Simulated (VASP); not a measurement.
# ZnSe in VASP: single point with r2SCAN

Aim: the single point of ZnSe with r2SCAN.

All numbers are computed with VASP 6.6.1; they aren't measurements. Logs are shortened: lines on timing, memory, paths and dates and some standing lists are left out, and cuts for length are marked.

## (1) The cell of the first run

The cell holds a slab with vacuum, 6 atoms: a = 4.005 Å, b = 5.664 Å, c = 20.005 Å, α = 90.00°, β = 90.00°, γ = 90.00°.

## (2) Single point, r2SCAN

The input, POSCAR:

```
ZnSe
1.0
    4.0052217771      0.0000000000      0.0000000000
    0.0000000000      5.6642389575      0.0000000000
    0.0000000000      0.0000000000     20.0052000000
Zn Se
3 3
Direct
    0.2500000000      0.0847549943      0.4206822875
    0.7500000000      0.6646812713      0.4999999991
    0.2500000000      0.0847549969      0.5793177141
    0.7500000000      0.8798601147      0.3928673725
    0.2500000000      0.4060885093      0.5000000001
    0.7500000000      0.8798601134      0.6071326266
```

The input, INCAR.step1:

```
PREC     = Accurate       # precision mode
ENCUT    = 520            # plane-wave cutoff, eV
ISMEAR   = -1             # smearing method
SIGMA    = 0.02           # smearing width, eV
LREAL    = False          # projectors in reciprocal space
LASPH    = True           # aspherical terms in the spheres
NELM     = 100            # most SCF steps
NBANDS   = 36             # bands
GGA      = PE             # functional
ALGO     = Normal         # electronic algorithm
EDIFF    = 1E-4           # SCF threshold, eV
LWAVE    = True           # write WAVECAR
LCHARG   = False          # write CHGCAR
```

The input, INCAR.step2:

```
PREC     = Accurate       # precision mode
ENCUT    = 520            # plane-wave cutoff, eV
EDIFF    = 1E-6           # SCF threshold, eV
ISMEAR   = -1             # smearing method
SIGMA    = 0.02           # smearing width, eV
LREAL    = False          # projectors in reciprocal space
LASPH    = True           # aspherical terms in the spheres
NELM     = 100            # most SCF steps
ALGO     = Normal         # electronic algorithm
ISIF     = 2              # what is computed and relaxed
LWAVE    = False          # write WAVECAR
LCHARG   = True           # write CHGCAR
METAGGA  = R2SCAN         # meta-GGA
LMIXTAU  = True         
LELF     = True           # ELF
LVHAR    = True         
NBANDS   = 36             # bands
ISTART   = 1
```

The input, KPOINTS:

```
Automatic mesh
0
Gamma
  8 6 1
```

Potentials or basis: VASP PAW PBE potentials, release 64 (Zn, Se).

Run with:

```bash
cat potpaw_PBE.64/Zn/POTCAR potpaw_PBE.64/Se/POTCAR > POTCAR
cp INCAR.step1 INCAR
mpirun -np 1 vasp_std > vasp.out
cp INCAR.step2 INCAR
mpirun -np 1 vasp_std > vasp.out
```

OUTCAR:

```text
PREC = Accurate
   ENCUT = 520
   EDIFF = 1E-6
   ISMEAR = -1
   LREAL = False
   LASPH = True
   NELM = 100
   ISIF = 2
   METAGGA = R2SCAN
   ISTART = 1

 ion  position               nearest neighbor table
   1  0.250  0.085  0.421-   4 2.38   4 2.38   5 2.41
   2  0.750  0.665  0.500-   4 2.47   6 2.47   5 2.48   5 2.48
   3  0.250  0.085  0.579-   6 2.38   6 2.38   5 2.41
   4  0.750  0.880  0.393-   1 2.38   1 2.38   2 2.47
   5  0.250  0.406  0.500-   1 2.41   3 2.41   2 2.48   2 2.48
   6  0.750  0.880  0.607-   3 2.38   3 2.38   2 2.47

  LATTYP: Found a simple orthorhombic cell.
 ALAT       =     4.0052217771
 B/A-ratio  =     1.4142135624
 C/A-ratio  =     4.9947795936

  Lattice vectors:

 A1 = (   4.0052217771,   0.0000000000,   0.0000000000)
 A2 = (   0.0000000000,   5.6642389575,   0.0000000000)
 A3 = (   0.0000000000,   0.0000000000,  20.0052000000)

Analysis of symmetry for initial positions (statically):
=====================================================================
 Subroutine PRICEL returns:
 Original cell was already a primitive cell.

 Routine SETGRP: Setting up the symmetry group for a
 simple orthorhombic supercell.

 Subroutine GETGRP returns: Found  4 space group operations
 (whereof  2 operations were pure point group operations)
 out of a pool of  8 trial point group operations.

The static configuration has the point symmetry C_1h.
 The point group associated with its full space group is C_2v.

Analysis of symmetry for dynamics (positions and initial velocities):
=====================================================================
 Subroutine PRICEL returns:
 Original cell was already a primitive cell.

 Routine SETGRP: Setting up the symmetry group for a
 simple orthorhombic supercell.

 Subroutine GETGRP returns: Found  4 space group operations
 (whereof  2 operations were pure point group operations)
 out of a pool of  8 trial point group operations.

The dynamic configuration has the point symmetry C_1h.
 The point group associated with its full space group is C_2v.

 Subroutine INISYM returns: Found  4 space group operations
 (whereof  2 operations are pure point group operations),
 and found     1 'primitive' translations

----------------------------------------------------------------------------------------

                                     Primitive cell

  volume of cell :     453.8486

  direct lattice vectors                    reciprocal lattice vectors
     4.005221777  0.000000000  0.000000000     0.249674064  0.000000000  0.000000000
     0.000000000  5.664238958  0.000000000     0.000000000  0.176546224  0.000000000
     0.000000000  0.000000000 20.005200000     0.000000000  0.000000000  0.049987003

  length of vectors
     4.005221777  5.664238958 20.005200000     0.249674064  0.176546224  0.049987003

  position of ions in fractional coordinates (direct lattice)
     0.250000000  0.084754994  0.420682288
     0.750000000  0.664681271  0.499999999
     0.250000000  0.084754997  0.579317714
     0.750000000  0.879860115  0.392867372
     0.250000000  0.406088509  0.500000000
     0.750000000  0.879860113  0.607132627

  ion indices of the primitive-cell ions
   primitive index   ion index
                 1           1
                 2           2
                 3           3
                 4           4
                 5           5
                 6           6

----------------------------------------------------------------------------------------

 KPOINTS: Automatic mesh

Automatic generation of k-mesh.
 Grid dimensions read from file:
 generate k-points for:    8    6    1

 Generating k-lattice:

  Cartesian coordinates                     Fractional coordinates (reciprocal lattice)
     0.031209258  0.000000000  0.000000000     0.125000000  0.000000000  0.000000000
     0.000000000  0.029424371  0.000000000     0.000000000  0.166666667  0.000000000
     0.000000000  0.000000000  0.049987003     0.000000000  0.000000000  1.000000000

  Length of vectors
     0.031209258  0.029424371  0.049987003

  Shift w.r.t. Gamma in fractional coordinates (k-lattice)
     0.000000000  0.000000000  0.000000000

 Subroutine IBZKPT returns following result:
 ===========================================

 Found     20 irreducible k-points:

 Following reciprocal coordinates:
            Coordinates               Weight
  0.000000  0.000000  0.000000      1.000000
  0.125000  0.000000  0.000000      2.000000
  0.250000  0.000000  0.000000      2.000000
  0.375000  0.000000  0.000000      2.000000
  0.500000  0.000000  0.000000      1.000000
  0.000000  0.166667  0.000000      2.000000
[... 12 lines left out ...]
  0.375000  0.500000  0.000000      2.000000
  0.500000  0.500000  0.000000      1.000000
   k-points           NKPTS =     20   k-points in BZ     NKDIM =     20   number of bands    NBANDS=     36
   number of dos      NEDOS =    301   number of ions     NIONS =      6
   total plane-waves  NPLWV = 189000
   dimension x,y,z NGX =    30 NGY =   42 NGZ =  150
   dimension x,y,z NGXF=    60 NGYF=   84 NGZF=  300
   ions per type =               3   3
   NGX,Y,Z   is equivalent  to a cutoff of  12.45, 12.33, 12.47 a.u.
   NGXF,Y,Z  is equivalent  to a cutoff of  24.90, 24.65, 24.93 a.u.
 SYSTEM =  unknown system
   PREC   = accura    normal or accurate (medium, high low for compatibility)
   ISTART =      1    job   : 0-new  1-cont  2-samecut
   ICHARG =      0    charge: 1-file 2-atom 10-const
   ISPIN  =      1    spin polarized calculation?
   LNONCOLLINEAR =      F non collinear calculations
   LSORBIT =      F    spin-orbit coupling
   LASPH  =      T    aspherical Exc in radial PAW
   ENCUT  =  520.0 eV  38.22 Ry    6.18 a.u.   7.45 10.53 37.20*2*pi/ulx,y,z
   NELM   =    100;   NELMIN=  2; NELMDL=  0     # of ELM steps
   EDIFF  = 0.1E-05   stopping-criterion for ELM
   LREAL  =      F    real-space projection
   EDIFFG = 0.1E-04   stopping-criterion for IOM
   NSW    =      0    number of steps for IOM
   IBRION =     -1    ionic relax: 0-MD 1-quasi-New 2-CG
   NFREE  =      0    steps in history (QN), initial steepest desc. (CG)
   ISIF   =      2    stress and relaxation
   ISYM   =      2    0-nonsym 1-usesym 2-fastsym
   POTIM  = 0.5000    time-step for ionic-motion
   TEBEG  =    0.0;   TEEND  =   0.0 temperature during run
   PSTRESS=    0.0 pullay stress
   NELECT =      54.0000    total number of electrons
   NUPDOWN=      -1.0000    fix difference up-down
   EMIN   =  10.00;   EMAX   =-10.00  energy-range for DOS
   EFERMI =   0.00;   METHOD = LEGACY
   ISMEAR =    -1;   SIGMA  =   0.02  broadening in eV -4-tet -1-fermi 0-gaus
   EFERMI_NEDOS =   21; number of points for ismear=-14 and -15
   IALGO  =     38    algorithm
   IMIX   =      4    mixing-type and parameters
     AMIX     =   0.40;   BMIX     =  1.00
     AMIX_MAG =   1.60;   BMIX_MAG =  1.00
  volume/ion in A,a.u.               =      75.64       510.45
  Fermi-wavevector in a.u.,A,eV,Ry     =   0.805197  1.521603  8.821242  0.648343
  Thomas-Fermi vector in A             =   1.913397
   LORBIT       =      0    0 simple, 1 ext, 2 COOP (PROOUT), +10 PAW based schemes
   METAGGA = R2SCAN    functional components
   LHFCALC =     F    Hartree Fock is set to
   AEXX    =    0.0000 exact exchange contribution
   IVDW    =     0    specifies the selected vdW correction
   LEPSILON=     F    determine dielectric tensor
   LRPA    =     F    only Hartree local field effects (RPA)
 non-spin polarized calculation
  energy-cutoff  :      520.00
  volume of cell :      453.85
 maximum number of plane-waves:     12273
 NGX is ok and might be reduce to    30
   NGX = 15   NGY = 21   NGZ = 75

 number of electron      54.0000071 magnetization

 Free energy of the ion-electron system (eV)
  ---------------------------------------------------
  ext. energy  EPLUGINS =         0.00000000
  ---------------------------------------------------
  free energy    TOTEN  =       -73.43557002 eV

  energy without entropy =      -73.43557002  energy(sigma->0) =      -73.43557002

 E-fermi :  -3.3342     XC(G=0):  -3.4521

 val. band max:       -3.8009864446   @ k =   0.0000   0.0000   0.0000
 cond. band min:      -1.3385796151   @ k =   0.0000   0.0000   0.0000
 fundamental gap:      2.4624068296
 Fermi energy:        -3.3341927225

 k-point     1 :       0.0000    0.0000    0.0000
  band No.  band energies     occupation
      1     -17.1277      2.00000
      2     -16.2768      2.00000
      3     -16.1599      2.00000
      4     -10.5890      2.00000
      5     -10.5061      2.00000
      6     -10.4305      2.00000
[... 28 lines left out ...]
     35       2.6816      0.00000
     36       2.9173      0.00000

 k-point     2 :       0.1250    0.0000    0.0000
  band No.  band energies     occupation
      1     -17.0677      2.00000
      2     -16.2299      2.00000
      3     -16.1405      2.00000
      4     -10.5679      2.00000
      5     -10.5042      2.00000
      6     -10.4558      2.00000
[... 28 lines left out ...]
     35       2.6817      0.00000
     36       2.8992      0.00000

 k-point     3 :       0.2500    0.0000    0.0000
  band No.  band energies     occupation
      1     -16.9104      2.00000
      2     -16.1118      2.00000
      3     -16.1000      2.00000
      4     -10.5214      2.00000
      5     -10.4840      2.00000
      6     -10.4826      2.00000
[... 28 lines left out ...]
     35       3.1187      0.00000
     36       3.1197      0.00000

 k-point     4 :       0.3750    0.0000    0.0000
  band No.  band energies     occupation
      1     -16.7273      2.00000
      2     -16.0756      2.00000
      3     -15.9861      2.00000
      4     -10.4942      2.00000
      5     -10.4776      2.00000
      6     -10.4364      2.00000
[... 28 lines left out ...]
     35       3.4127      0.00000
     36       3.6232      0.00000

 k-point     5 :       0.5000    0.0000    0.0000
  band No.  band energies     occupation
      1     -16.6391      2.00000
      2     -16.0748      2.00000
      3     -15.9315      2.00000
      4     -10.4946      2.00000
      5     -10.4608      2.00000
      6     -10.4000      2.00000
[... 499 lines left out ...]
 k-point    18 :       0.2500    0.5000    0.0000
  band No.  band energies     occupation
      1     -16.7616      2.00000
      2     -16.2570      2.00000
      3     -16.1019      2.00000
      4     -10.4961      2.00000
      5     -10.4538      2.00000
      6     -10.4392      2.00000
[... 28 lines left out ...]
     35       3.5060      0.00000
     36       3.7985      0.00000

 k-point    19 :       0.3750    0.5000    0.0000
  band No.  band energies     occupation
      1     -16.6618      2.00000
      2     -16.1227      2.00000
      3     -15.9794      2.00000
      4     -10.4716      2.00000
      5     -10.4254      2.00000
      6     -10.4211      2.00000
[... 28 lines left out ...]
     35       4.0578      0.00000
     36       4.0652      0.00000

 k-point    20 :       0.5000    0.5000    0.0000
  band No.  band energies     occupation
      1     -16.6190      2.00000
      2     -16.0642      2.00000
      3     -15.9264      2.00000
      4     -10.4634      2.00000
      5     -10.4183      2.00000
      6     -10.3998      2.00000
[... 28 lines left out ...]
     35       3.8036      0.00000
     36       4.4461      0.00000

------------------------ aborting loop because EDIFF is reached ----------------------------------------

  FORCE on cell =-STRESS in cart. coord.  units (eV):
  Direction    XX          YY          ZZ          XY          YZ          ZX
  --------------------------------------------------------------------------------------
  -------------------------------------------------------------------------------------
  Total       -1.1196935     -0.5855363      0.0638138      0.0000000      0.0000000      0.0000000
  in kB       -3.9527443     -2.0670614      0.2252757      0.0000000      0.0000000      0.0000000
  external PRESSURE =      -1.9315100 kB  Pullay stress =       0.0000000 kB

 VOLUME and BASIS-vectors are now :
 -----------------------------------------------------------------------------
  energy-cutoff  :      520.00
  volume of cell :      453.85
      direct lattice vectors                 reciprocal lattice vectors
     4.005221777  0.000000000  0.000000000     0.249674064  0.000000000  0.000000000
     0.000000000  5.664238958  0.000000000     0.000000000  0.176546224  0.000000000
     0.000000000  0.000000000 20.005200000     0.000000000  0.000000000  0.049987003

 POSITION                                       TOTAL-FORCE (eV/Angst)
 -----------------------------------------------------------------------------------
      1.00131      0.48007      8.41583        -0.000000      0.014221      0.003451
      3.00392      3.76491     10.00260        -0.000000      0.000478      0.000000
      1.00131      0.48007     11.58937        -0.000000      0.014221     -0.003451
      3.00392      4.98374      7.85939        -0.000000     -0.014130     -0.012241
      1.00131      2.30018     10.00260        -0.000000     -0.000660      0.000000
      3.00392      4.98374     12.14581         0.000000     -0.014130      0.012241
 -----------------------------------------------------------------------------------
    total drift:                                0.000000      0.008722      0.000038

  FREE ENERGIE OF THE ION-ELECTRON SYSTEM (eV)
  ---------------------------------------------------
  free  energy   TOTEN  =       -73.4355700227 eV

  energy  without entropy=      -73.4355700227  energy(sigma->0) =      -73.43557002
```

It took 21 min on 1 thread of Intel Xeon Platinum 8488C (Sapphire Rapids), shared host; peak memory 0.63 GiB.

What came out:

* Free energy: -73.4356 eV
* Largest force: 0.019 eV/Å
* Band gap on the k mesh: 2.46 eV

Forces on the atoms (eV/Å):
```
Zn   0.000  0.014  0.003
Zn   0.000  0.000  0.000
Zn   0.000  0.014 -0.003
Se   0.000 -0.014 -0.012
Se   0.000 -0.001  0.000
Se   0.000 -0.014  0.012
```

Levels at points of the mesh, in eV from the valence-band top:
| k point | band 24 | band 25 | band 26 | band 27 | band 28 | band 29 | band 30 | band 31 |
| --- | --- | --- | --- | --- | --- | --- | --- | --- |
| (0.00, 0.00, 0.00) | -0.72 | -0.66 | -0.55 | 0.00 | 2.46 | 3.60 | 4.00 | 4.51 |
| (0.50, 0.00, 0.00) | -1.58 | -1.41 | -1.40 | -0.71 | 2.48 | 4.04 | 4.63 | 4.71 |
| (0.00, 0.50, 0.00) | -0.91 | -0.81 | -0.69 | -0.37 | 3.30 | 3.41 | 3.91 | 4.99 |
| (0.50, 0.50, 0.00) | -2.01 | -1.69 | -0.65 | -0.65 | 3.09 | 4.47 | 4.66 | 4.88 |

Caveat: the PAW data sets were made with another functional, which shifts forces and pressure a little.
